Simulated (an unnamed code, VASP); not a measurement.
# One calculation of SiPb, two programs

Contents of INCAR:

```
  ALGO = Normal
  EDIFF = 1E-8
  ENCUT = 520
  GGA = PE
  ISIF = 2
  ISMEAR = -1
  LASPH = T
  LCHARG = F
  LEFG = T
  LREAL = F
  LWAVE = F
  NBANDS = 16
  NELM = 80
  PREC = Accurate
  SIGMA = 0.05
```

KPOINTS

```
k-points
0
Gamma
  13 13 13
```

Contents of POSCAR:

```
SiPb
1.0
    0.0000000000      2.9693399792      2.9693399792
    2.9693399792      0.0000000000      2.9693399792
    2.9693399792      2.9693399792      0.0000000000
Pb Si
1 1
Direct
    0.0000000000      0.0000000000      0.0000000000
    0.5000000000      0.5000000000      0.5000000000
```

Input for the unnamed code:

```yaml
crystal:
  lattice:
    - [0.0, 2.9693399792, 2.9693399792]
    - [2.9693399792, 0.0, 2.9693399792]
    - [2.9693399792, 2.9693399792, 0.0]
  atoms:
    - { symbol: Pb, position: [0.0, 0.0, 0.0] }
    - { symbol: Si, position: [0.5, 0.5, 0.5] }
kpoints:
  mp_grid: { grid: [13, 13, 13] }
scf:
  occupations: { method: fermi_dirac, width: 0.05 }
hamiltonian:
  xc: pbe
  pseudopotentials: { kind: paw }
output:
  forces: true
  stress: true
  eigenvalues: true
  efg: { contact_densities: true }
```

Change from the starting cell: volume scaled by 1.04, PAW files.

Alike in both runs: task electric field gradients; functional PBE; k mesh 13 × 13 × 13; occupations fermi-dirac, width 0.05 eV; no spin polarisation.

```csv
,VASP,unnamed code
version,VASP 6.6.1,unnamed code
potentials or method,"VASP PAW PBE potentials, release 64 (Pb_d, Si)","PAW with the unnamed code's default frozen-core files, scalar-relativistic"
plane-wave cutoff (eV),520,420
valence electrons in the cell,18,18
```

The unnamed code gave:

* pressure (GPa): -1.8

Q: What did VASP give for the same quantities?

A: Pressure (GPa): -1.9.

Neither program's run includes spin-orbit coupling.

Time and hardware:

|  | unnamed code | VASP |
| --- | --- | --- |
| wall time | 4.3 s | not given |
| run on | 1 thread | 1 core |
| processor | not recorded | Intel Xeon 6975P-C (Granite Rapids) |
| launch command | `dft run input.yaml --threads 1 --pin off --max-ram 2048MiB --backend cpu --events-out ev --progress --plain --runs-dir out` | `mpirun -np 1 vasp_std > vasp.out` |

Each run was timed once on a host shared with other jobs, which can slow it. A time includes anything else that the run computed. The unnamed code was a development build.
